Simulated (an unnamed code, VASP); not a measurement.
# Two plane-wave programs on ScTi3N3

The input INCAR:

```
ALGO = Normal
EDIFF = 1E-6
ENCUT = 600
GGA = PE
GGA_COMPAT = False
ISIF = 2
ISMEAR = 0
ISPIN = 2
LASPH = True
LCHARG = False
LMAXMIX = 4
LORBIT = 11
LREAL = False
LWAVE = False
MAGMOM = 0 1 1 1 0 0 0
NBANDS = 44
NELM = 200
PREC = Accurate
SIGMA = 0.1
```

Contents of KPOINTS:

```
k-points
0
Gamma
  6 6 2
```

Contents of POSCAR:

```
ScTi3N3
1.0
    3.0558275755      0.0000000000      0.0000000000
    0.0000000000      3.0558275755      0.0000000000
    0.0000000000      0.0000000000      8.5421275399
Sc Ti N
1 3 3
Direct
    0.0000000000      0.0000000000      0.0000000000
    0.5000000000      0.5000000000      0.7553771456
    0.0000000000      0.0000000000      0.5000000000
    0.5000000000      0.5000000000      0.2446228544
    0.0000000000      0.0000000000      0.7377453959
    0.5000000000      0.5000000000      0.0000000000
    0.0000000000      0.0000000000      0.2622546041
```

Input for the unnamed code:

```yaml
crystal:
  lattice:
    - [3.0558275755, 0.0, 0.0]
    - [0.0, 3.0558275755, 0.0]
    - [0.0, 0.0, 8.5421275399]
  atoms:
    - { symbol: Sc, position: [0.0, 0.0, 0.0] }
    - { symbol: Ti, position: [0.5, 0.5, 0.7553771456], spin: 1.0 }
    - { symbol: Ti, position: [0.0, 0.0, 0.5], spin: 1.0 }
    - { symbol: Ti, position: [0.5, 0.5, 0.2446228544], spin: 1.0 }
    - { symbol: "N", position: [0.0, 0.0, 0.7377453959] }
    - { symbol: "N", position: [0.5, 0.5, 0.0] }
    - { symbol: "N", position: [0.0, 0.0, 0.2622546041] }
basis:
  ecutwfc: 420
kpoints:
  mp_grid: { grid: [6, 6, 2] }
hamiltonian:
  xc: pbe
scf:
  occupations: { method: gaussian, width: 0.1 }
  lower_state_search: "off"
output:
  forces: true
  stress: true
  eigenvalues: true
  populations: true
magnetization:
  spin_polarized: true
```

Change from the starting cell: built by hand: Layered tetragonal rocksalt with (001) vacancies (P4/mmm, No. 123).

Alike in both runs: task single point; functional PBE; k mesh 6 × 6 × 2; occupations gaussian, width 0.1 eV; collinear spin.

|  | VASP | unnamed code |
| --- | --- | --- |
| version | VASP 6.6.1 | unnamed code |
| potentials or method | VASP PAW PBE potentials, release 64 (Sc_sv, Ti_sv, N) | scalar-relativistic, plane waves, PAW |
| plane-wave cutoff (eV) | 600 | 420 |
| valence electrons in the cell | 62 | 62 |

VASP gave:

```
gap on the k mesh at the Fermi level (eV)                     : none
pressure (GPa)                                                : 0.5
traceless stress, the component that is largest in VASP (GPa) : 0.99
rms of the force components (eV/Å)                            : 0.055
net moment per atom (μB)                                      : 0.02
size of the moment on the site where the two differ most (μB) : 0.08
```

Q: Estimate the unnamed code's values.

A: gap on the k mesh at the Fermi level (eV): none; pressure (GPa): 0.0; traceless stress, the component that is largest in VASP (GPa): 0.97; rms of the force components (eV/Å): 0.056; net moment per atom (μB): 0.02; size of the moment on the site where the two differ most (μB): 0.06.

Site moments also hang on the region over which each program counts them. Atom by atom the forces differ by 0.008 eV/Å (rms over components). A gap of «none» marks a metal or a gap that the smearing closes. The functional is the same, so the differences come from potentials, cutoffs and numerics. The unnamed code's warnings: seeded moment not kept.

The k mesh is coarse, so the values compare programs but aren't converged.

How long it took:

|  | unnamed code | VASP |
| --- | --- | --- |
| wall time | 21 s | not given |
| run on | 1 thread | 1 core |
| processor | Arm Neoverse V1 | virtual AMD Turin |
| launch command | `dft run input.yaml --threads 1 --pin off --max-ram 2560MiB --backend cpu --events-out ev --progress --plain --runs-dir out` | `mpirun -np 1 vasp_std > vasp.out` |

Each run was timed once on a host shared with other jobs, which can slow it. A run may also have computed things that aren't shown. The unnamed code was a development build. These times show the scale of the cost.
